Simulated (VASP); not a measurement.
Runs of VASP 6.6.1 on MgS. The typed cell holds 2 atoms: a = 3.698 Å, b = 4.001 Å, c = 4.358 Å, α = 52.95°, β = 65.39°, γ = 58.75°. 

```tsv
level	share of exact exchange	gap on the mesh (eV)	pressure (GPa)	largest force (eV/Å)
PBE-based screened hybrid with 10 % exact exchange	0.1	3.15	4.2	1.77
PBE-based screened hybrid with 5 % exact exchange	0.05	2.94	(b)	1.78
PBE-based screened hybrid with 20 % exact exchange	0.2	3.56	(c)	1.77
PBE-based screened hybrid with 15 % exact exchange	0.15	(a)	4.0	1.77
```

Alike in all rows: task single point; potentials or basis VASP PAW PBE potentials, release 64 (Mg, S); no spin polarisation; cell as given; k mesh 5 × 5 × 4; cutoff (eV) 520; smearing fermi-dirac 0.05 eV.

Task: Estimate the missing entries.

Result: (a) 3.35; (b) 4.4; (c) 3.8.

Caveats: all runs use coarse meshes; the PAW data sets were made with another functional, which shifts forces and pressure a little.

A k mesh can miss the band edges.

Time and hardware: 4 timed runs behind this (inputs of 2 atoms) took 15 to 21 min of wall time each, on one MPI rank of Intel Xeon Platinum 8259CL (Skylake/Cascade Lake). Launch command: `mpirun -np 1 vasp_std > vasp.out`. The hosts were shared, so the times are rough.
